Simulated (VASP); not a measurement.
# LiPb (Pm-3m) in VASP: single point with LDA

Aim: the single point of LiPb with LDA.

Everything below comes from runs of VASP 6.6.1. Logs are shortened: lines on timing, memory, paths and dates and some standing lists are left out, and cuts for length are marked.

## 1. The cell of the first run

The structure is cubic, space group Pm-3m (No. 221). The conventional cell has a = 3.522 Å, b = 3.522 Å, c = 3.522 Å, α = 90.00°, β = 90.00°, γ = 90.00°. Li (site symmetry m-3m) has 8 Pb at 3.05 Å and 6 Li at 3.52 Å within 4.0 Å. Pb (site symmetry m-3m) has 8 Li at 3.05 Å and 6 Pb at 3.52 Å within 4.0 Å.

## 2. Single point, LDA

INCAR

```
SYSTEM = LiPb
PREC = Accurate
ENCUT = 750
EDIFF = 1E-6
ISMEAR = -1
SIGMA = 0.1
LREAL = .False.
LASPH = .True.
NELM = 120
ALGO = Normal
ISIF = 2
LWAVE = .False.
LCHARG = .False.
NBANDS = 16
GGA_COMPAT = .False.
```

KPOINTS

```
regular mesh
0
Gamma
  4 4 4
  0 0 0
```

POSCAR

```
LiPb
1.0
    3.5220000000      0.0000000000      0.0000000000
    0.0000000000      3.5220000000      0.0000000000
    0.0000000000      0.0000000000      3.5220000000
Li Pb
1 1
Direct
    0.5000000000      0.5000000000      0.5000000000
    0.0000000000      0.0000000000      0.0000000000
```

Potentials or basis: VASP PAW LDA potentials, release 64 (Li_sv, Pb_d).

The run is started by

```sh
> cat potpaw_LDA.64/Li_sv/POTCAR potpaw_LDA.64/Pb_d/POTCAR > POTCAR
> mpirun -np 1 vasp_std > vasp.out
```

OUTCAR:

```text
SYSTEM = LiPb
   PREC = Accurate
   ENCUT = 750
   EDIFF = 1E-6
   ISMEAR = -1
   LREAL = .False.
   LASPH = .True.
   NELM = 120
   ISIF = 2

 ion  position               nearest neighbor table
   1  0.500  0.500  0.500-   2 3.05   2 3.05   2 3.05   2 3.05   2 3.05   2 3.05   2 3.05   2 3.05

   2  0.000  0.000  0.000-   1 3.05   1 3.05   1 3.05   1 3.05   1 3.05   1 3.05   1 3.05   1 3.05

  LATTYP: Found a simple cubic cell.
 ALAT       =     3.5220000000

  Lattice vectors:

 A1 = (   3.5220000000,   0.0000000000,   0.0000000000)
 A2 = (   0.0000000000,   3.5220000000,   0.0000000000)
 A3 = (   0.0000000000,   0.0000000000,   3.5220000000)

Analysis of symmetry for initial positions (statically):
=====================================================================
 Subroutine PRICEL returns:
 Original cell was already a primitive cell.

 Routine SETGRP: Setting up the symmetry group for a
 simple cubic supercell.

 Subroutine GETGRP returns: Found 48 space group operations
 (whereof 48 operations were pure point group operations)
 out of a pool of 48 trial point group operations.

The static configuration has the point symmetry O_h .

Analysis of symmetry for dynamics (positions and initial velocities):
=====================================================================
 Subroutine PRICEL returns:
 Original cell was already a primitive cell.

 Routine SETGRP: Setting up the symmetry group for a
 simple cubic supercell.

 Subroutine GETGRP returns: Found 48 space group operations
 (whereof 48 operations were pure point group operations)
 out of a pool of 48 trial point group operations.

The dynamic configuration has the point symmetry O_h .

 Subroutine INISYM returns: Found 48 space group operations
 (whereof 48 operations are pure point group operations),
 and found     1 'primitive' translations

----------------------------------------------------------------------------------------

                                     Primitive cell

  volume of cell :      43.6886

  direct lattice vectors                    reciprocal lattice vectors
     3.522000000  0.000000000  0.000000000     0.283929585  0.000000000  0.000000000
     0.000000000  3.522000000  0.000000000     0.000000000  0.283929585  0.000000000
     0.000000000  0.000000000  3.522000000     0.000000000  0.000000000  0.283929585

  length of vectors
     3.522000000  3.522000000  3.522000000     0.283929585  0.283929585  0.283929585

  position of ions in fractional coordinates (direct lattice)
     0.500000000  0.500000000  0.500000000
     0.000000000  0.000000000  0.000000000

  ion indices of the primitive-cell ions
   primitive index   ion index
                 1           1
                 2           2

----------------------------------------------------------------------------------------

 KPOINTS: regular mesh

Automatic generation of k-mesh.
 Grid dimensions read from file:
 generate k-points for:    4    4    4

 Generating k-lattice:

  Cartesian coordinates                     Fractional coordinates (reciprocal lattice)
     0.070982396  0.000000000  0.000000000     0.250000000  0.000000000  0.000000000
     0.000000000  0.070982396  0.000000000     0.000000000  0.250000000  0.000000000
     0.000000000  0.000000000  0.070982396     0.000000000  0.000000000  0.250000000

  Length of vectors
     0.070982396  0.070982396  0.070982396

  Shift w.r.t. Gamma in fractional coordinates (k-lattice)
     0.000000000  0.000000000  0.000000000

 Subroutine IBZKPT returns following result:
 ===========================================

 Found     10 irreducible k-points:

 Following reciprocal coordinates:
            Coordinates               Weight
  0.000000  0.000000  0.000000      1.000000
  0.250000  0.000000  0.000000      6.000000
  0.500000  0.000000  0.000000      3.000000
  0.250000  0.250000  0.000000     12.000000
  0.500000  0.250000  0.000000     12.000000
  0.500000  0.500000  0.000000      3.000000
  0.250000  0.250000  0.250000      8.000000
  0.500000  0.250000  0.250000     12.000000
  0.500000  0.500000  0.250000      6.000000
  0.500000  0.500000  0.500000      1.000000
   k-points           NKPTS =     10   k-points in BZ     NKDIM =     10   number of bands    NBANDS=     16
   number of dos      NEDOS =    301   number of ions     NIONS =      2
   total plane-waves  NPLWV =  32768
   dimension x,y,z NGX =    32 NGY =   32 NGZ =   32
   dimension x,y,z NGXF=    64 NGYF=   64 NGZF=   64
   ions per type =               1   1
   NGX,Y,Z   is equivalent  to a cutoff of  15.10, 15.10, 15.10 a.u.
   NGXF,Y,Z  is equivalent  to a cutoff of  30.21, 30.21, 30.21 a.u.
 SYSTEM =  LiPb
   PREC   = accura    normal or accurate (medium, high low for compatibility)
   ISTART =      0    job   : 0-new  1-cont  2-samecut
   ICHARG =      2    charge: 1-file 2-atom 10-const
   ISPIN  =      1    spin polarized calculation?
   LNONCOLLINEAR =      F non collinear calculations
   LSORBIT =      F    spin-orbit coupling
   LASPH  =      T    aspherical Exc in radial PAW
   ENCUT  =  750.0 eV  55.12 Ry    7.42 a.u.   7.86  7.86  7.86*2*pi/ulx,y,z
   NELM   =    120;   NELMIN=  2; NELMDL= -5     # of ELM steps
   EDIFF  = 0.1E-05   stopping-criterion for ELM
   LREAL  =      F    real-space projection
   EDIFFG = 0.1E-04   stopping-criterion for IOM
   NSW    =      0    number of steps for IOM
   IBRION =     -1    ionic relax: 0-MD 1-quasi-New 2-CG
   NFREE  =      0    steps in history (QN), initial steepest desc. (CG)
   ISIF   =      2    stress and relaxation
   ISYM   =      2    0-nonsym 1-usesym 2-fastsym
   POTIM  = 0.5000    time-step for ionic-motion
   TEBEG  =    0.0;   TEEND  =   0.0 temperature during run
   PSTRESS=    0.0 pullay stress
   NELECT =      17.0000    total number of electrons
   NUPDOWN=      -1.0000    fix difference up-down
   EMIN   =  10.00;   EMAX   =-10.00  energy-range for DOS
   EFERMI =   0.00;   METHOD = LEGACY
   ISMEAR =    -1;   SIGMA  =   0.10  broadening in eV -4-tet -1-fermi 0-gaus
   EFERMI_NEDOS =   21; number of points for ismear=-14 and -15
   IALGO  =     38    algorithm
   IMIX   =      4    mixing-type and parameters
     AMIX     =   0.40;   BMIX     =  1.00
     AMIX_MAG =   1.60;   BMIX_MAG =  1.00
  volume/ion in A,a.u.               =      21.84       147.41
  Fermi-wavevector in a.u.,A,eV,Ry     =   1.195185  2.258572 19.435475  1.428467
  Thomas-Fermi vector in A             =   2.331157
   LORBIT       =      0    0 simple, 1 ext, 2 COOP (PROOUT), +10 PAW based schemes
   GGA     = CA    functional components
   LHFCALC =     F    Hartree Fock is set to
   AEXX    =    0.0000 exact exchange contribution
   IVDW    =     0    specifies the selected vdW correction
   LEPSILON=     F    determine dielectric tensor
   LRPA    =     F    only Hartree local field effects (RPA)
 non-spin polarized calculation
  energy-cutoff  :      750.00
  volume of cell :       43.69
 maximum number of plane-waves:      2064
 NGX is ok and might be reduce to    32

 number of electron      16.9999996 magnetization

 Free energy of the ion-electron system (eV)
  ---------------------------------------------------
  ext. energy  EPLUGINS =         0.00000000
  ---------------------------------------------------
  free energy    TOTEN  =        -6.59573481 eV

  energy without entropy =       -6.53002103  energy(sigma->0) =       -6.56287792

 E-fermi :   5.3365     XC(G=0):  -9.7542

 val. band max:        5.3020520769   @ k =   0.2500   0.2500   0.2500
 cond. band min:       5.5003922374   @ k =   0.5000   0.2500   0.0000
 fundamental gap:      0.1983401605
 Fermi energy:         5.3365303101

 k-point     1 :       0.0000    0.0000    0.0000
  band No.  band energies     occupation
      1     -40.1331      2.00000
      2     -11.4049      2.00000
      3     -11.4049      2.00000
      4     -11.1451      2.00000
      5     -11.1451      2.00000
      6     -11.1451      2.00000
[... 8 lines left out ...]
     15      18.2098      0.00000
     16      18.2098      0.00000

 k-point     2 :       0.2500    0.0000    0.0000
  band No.  band energies     occupation
      1     -40.1323      2.00000
      2     -11.3973      2.00000
      3     -11.2909      2.00000
      4     -11.1860      2.00000
      5     -11.1860      2.00000
      6     -11.1416      2.00000
[... 8 lines left out ...]
     15      15.9557      0.00000
     16      17.4201      0.00000

 k-point     3 :       0.5000    0.0000    0.0000
  band No.  band energies     occupation
      1     -40.1316      2.00000
      2     -11.3896      2.00000
      3     -11.2263      2.00000
      4     -11.2263      2.00000
      5     -11.1789      2.00000
      6     -11.1380      2.00000
[... 8 lines left out ...]
     15      14.9788      0.00000
     16      15.1111      0.00000

 k-point     4 :       0.2500    0.2500    0.0000
  band No.  band energies     occupation
      1     -40.1317      2.00000
      2     -11.3402      2.00000
      3     -11.2329      2.00000
      4     -11.2209      2.00000
      5     -11.1826      2.00000
      6     -11.1801      2.00000
[... 8 lines left out ...]
     15      16.6139      0.00000
     16      17.6675      0.00000

 k-point     5 :       0.5000    0.2500    0.0000
  band No.  band energies     occupation
      1     -40.1310      2.00000
      2     -11.3203      2.00000
      3     -11.2793      2.00000
      4     -11.2207      2.00000
      5     -11.1767      2.00000
      6     -11.1145      2.00000
[... 8 lines left out ...]
     15      18.2947      0.00000
     16      18.8221      0.00000

 k-point     6 :       0.5000    0.5000    0.0000
  band No.  band energies     occupation
      1     -40.1303      2.00000
      2     -11.3313      2.00000
      3     -11.2823      2.00000
      4     -11.2151      2.00000
      5     -11.2151      2.00000
      6     -11.0190      2.00000
[... 8 lines left out ...]
     15      16.8394      0.00000
     16      17.5789      0.00000

 k-point     7 :       0.2500    0.2500    0.2500
  band No.  band energies     occupation
      1     -40.1310      2.00000
      2     -11.2302      2.00000
      3     -11.2302      2.00000
      4     -11.2295      2.00000
      5     -11.2126      2.00000
      6     -11.2126      2.00000
[... 8 lines left out ...]
     15      18.2384      0.00000
     16      18.2384      0.00000

 k-point     8 :       0.5000    0.2500    0.2500
  band No.  band energies     occupation
      1     -40.1303      2.00000
      2     -11.2744      2.00000
      3     -11.2743      2.00000
      4     -11.2237      2.00000
      5     -11.2095      2.00000
      6     -11.0905      2.00000
[... 8 lines left out ...]
     15      20.0420      0.00000
     16      20.1162      0.00000

 k-point     9 :       0.5000    0.5000    0.2500
  band No.  band energies     occupation
      1     -40.1296      2.00000
      2     -11.3270      2.00000
      3     -11.2694      2.00000
      4     -11.2694      2.00000
      5     -11.1487      2.00000
      6     -11.0165      2.00000
[... 8 lines left out ...]
     15      22.3044      0.00000
     16      22.3286      0.00000

 k-point    10 :       0.5000    0.5000    0.5000
  band No.  band energies     occupation
      1     -40.1289      2.00000
      2     -11.3227      2.00000
      3     -11.3227      2.00000
      4     -11.3227      2.00000
      5     -11.0140      2.00000
      6     -11.0140      2.00000
[... 8 lines left out ...]
     15      26.1972      0.00000
     16      26.2017      0.00000

------------------------ aborting loop because EDIFF is reached ----------------------------------------

  FORCE on cell =-STRESS in cart. coord.  units (eV):
  Direction    XX          YY          ZZ          XY          YZ          ZX
  --------------------------------------------------------------------------------------
  -------------------------------------------------------------------------------------
  Total       -0.2368540     -0.2368540     -0.2368540      0.0000000     -0.0000000      0.0000000
  in kB       -8.6860693     -8.6860693     -8.6860693      0.0000000     -0.0000000      0.0000000
  external PRESSURE =      -8.6860693 kB  Pullay stress =       0.0000000 kB

 VOLUME and BASIS-vectors are now :
 -----------------------------------------------------------------------------
  energy-cutoff  :      750.00
  volume of cell :       43.69
      direct lattice vectors                 reciprocal lattice vectors
     3.522000000  0.000000000  0.000000000     0.283929585  0.000000000  0.000000000
     0.000000000  3.522000000  0.000000000     0.000000000  0.283929585  0.000000000
     0.000000000  0.000000000  3.522000000     0.000000000  0.000000000  0.283929585

 POSITION                                       TOTAL-FORCE (eV/Angst)
 -----------------------------------------------------------------------------------
      1.76100      1.76100      1.76100         0.000000      0.000000      0.000000
      0.00000      0.00000      0.00000         0.000000      0.000000      0.000000
 -----------------------------------------------------------------------------------
    total drift:                                0.000000      0.000000      0.000000

  FREE ENERGIE OF THE ION-ELECTRON SYSTEM (eV)
  ---------------------------------------------------
  free  energy   TOTEN  =        -6.5957348104 eV

  energy  without entropy=       -6.5300210289  energy(sigma->0) =       -6.56287792
```

It took 6.3 s on 1 thread of Intel Xeon 8481C, shared host; peak memory 0.16 GiB.

Results:

- Free energy: -6.5957 eV
- Pressure: -0.9 GPa
- Band gap on the k mesh: zero (an odd number of electrons rules out a gap without spin polarisation)

Levels at points of the mesh, in eV from the Fermi level:
```
           k point  band 5  band 6  band 7  band 8  band 9  band 10  band 11  band 12
(0.00, 0.00, 0.00)  -16.48  -16.48  -10.45    2.39    2.39     2.39     5.76     6.72
(0.50, 0.00, 0.00)  -16.52  -16.47   -8.92   -3.85    4.74     4.74     6.18     7.45
(0.50, 0.50, 0.00)  -16.55  -16.36   -7.21   -2.66   -2.66     2.51     6.60     8.50
(0.50, 0.50, 0.50)  -16.35  -16.35   -5.63   -0.48   -0.48    -0.48     2.69     2.69
```

Caveat: the k points lie up to 0.45 Å⁻¹ apart, too coarse for converged energies and pressures of a metal; spin-orbit coupling is left out, which moves the levels of the heavy elements.

The gap in the log of VASP goes by the Fermi energy; the results here count the filled bands.